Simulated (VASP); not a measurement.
Write the native input for VASP 6.6.1 that does the following.

- Task: single point
- Functional: PBE
- Potentials or basis: VASP PAW PBE potentials, release 64 (Ni_sv_GW, O)
- Cutoff: 700 eV
- k mesh: 20 × 20 × 16
- Occupations: gaussian, width 0.1 eV
- Spin: no spin polarisation
- Dipole correction: no
- Further INCAR settings: ALGO = Normal; EDIFF = 1e-06; NBANDS = 19

The structure of NiO lies in POSCAR:

```
NiO
1.0
    2.8315060721      0.0000000000      0.0000000000
    0.0000000000      2.8315060721      0.0000000000
    0.0000000000      0.0000000000      3.3569798569
Ni O
1 1
Direct
    0.0000000000      0.0000000000      0.5000000000
    0.0000000000      0.0000000000      0.0000000000
```

The cell was generated, and may not be a known phase.

The input as run:

INCAR

```
SYSTEM = NiO
PREC = Accurate
ENCUT = 700
EDIFF = 1E-6
ISMEAR = 0
SIGMA = 0.1
LREAL = .FALSE.
LASPH = .TRUE.
NELM = 120
ALGO = Normal
ISIF = 2
LWAVE = .FALSE.
LCHARG = .FALSE.
GGA = PE
NBANDS = 19
GGA_COMPAT = .FALSE.
```

KPOINTS

```
Automatic mesh
0
G
  20 20 16
  0 0 0
```

Potentials or basis: VASP PAW PBE potentials, release 64 (Ni_sv_GW, O).

Launch:

```console
$ cat potpaw_PBE.64/Ni_sv_GW/POTCAR potpaw_PBE.64/O/POTCAR > POTCAR
$ mpirun -np 1 vasp_std > vasp.out
```

It gave:

```json
{
 "Pressure": "-0.4 GPa",
 "Band gap on the k mesh": "zero (bands 12 and 13 overlap by 2.10 eV)"
}
```

Caveat: the run has no spin polarisation; semilocal functionals often make such compounds metallic where correlation or magnetic order opens a gap, which also shifts bond lengths.

Run time: 3.6 min on 1 thread of Intel(R) Xeon(R) Platinum 8488C (Sapphire Rapids), with other jobs on the host, peak memory 0.63 GiB.
